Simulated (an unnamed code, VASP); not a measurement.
# C: VASP beside the unnamed code

```xyz
4
Lattice="2.4559 0.0000 0.0000 -1.2280 2.1269 0.0000 0.0000 0.0000 7.0106" Properties=species:S:1:pos:R:3 pbc="T T T"
C     1.2280    2.1269    1.7527
C     0.0000    0.0000    5.2580
C     0.0000    1.4179    1.7527
C     1.2280    0.7090    5.2580
```

Alike in both runs: task single point; functional r2SCAN; k mesh 15 × 15 × 5; occupations methfessel-paxton of order 1, width 0.3 eV; no spin polarisation.

|  | VASP | unnamed code |
| --- | --- | --- |
| version | VASP 6.6.1 | unnamed code |
| potentials or method | VASP PAW PBE potentials, release 64 (C) | plane waves (500 eV) with PAW, scalar-relativistic |
| plane-wave cutoff (eV) | 520 | 500 |
| valence electrons in the cell | 16 | 16 |

|  | VASP | unnamed code | unnamed code less VASP |
| --- | --- | --- | --- |
| pressure (GPa) | 0.7 | 0.0 | -0.65 |
| traceless stress, the component that is largest in VASP (GPa) | -0.68 | 0.07 | +0.753 |

VASP's potentials were made for PBE, not for r2SCAN. The functional is the same, so the differences come from potentials, cutoffs and numerics.

How long it took:

|  | VASP | unnamed code |
| --- | --- | --- |
| wall time | not given | 2.2 s |
| run on | 1 core | 2 threads |
| processor | Intel Xeon 6975P-C (Granite Rapids) | Intel Xeon Platinum 8375C (Ice Lake) |
| launch command | `mpirun -np 1 vasp_std > vasp.out` | `dft run input.yaml --threads 2 --pin off --max-ram 5120MiB --backend cpu --events-out ev --progress --plain --runs-dir out` |

Each time is that of a single run on a shared host, so it is rough. A run may also have computed things that aren't shown. The unnamed code was a development build.
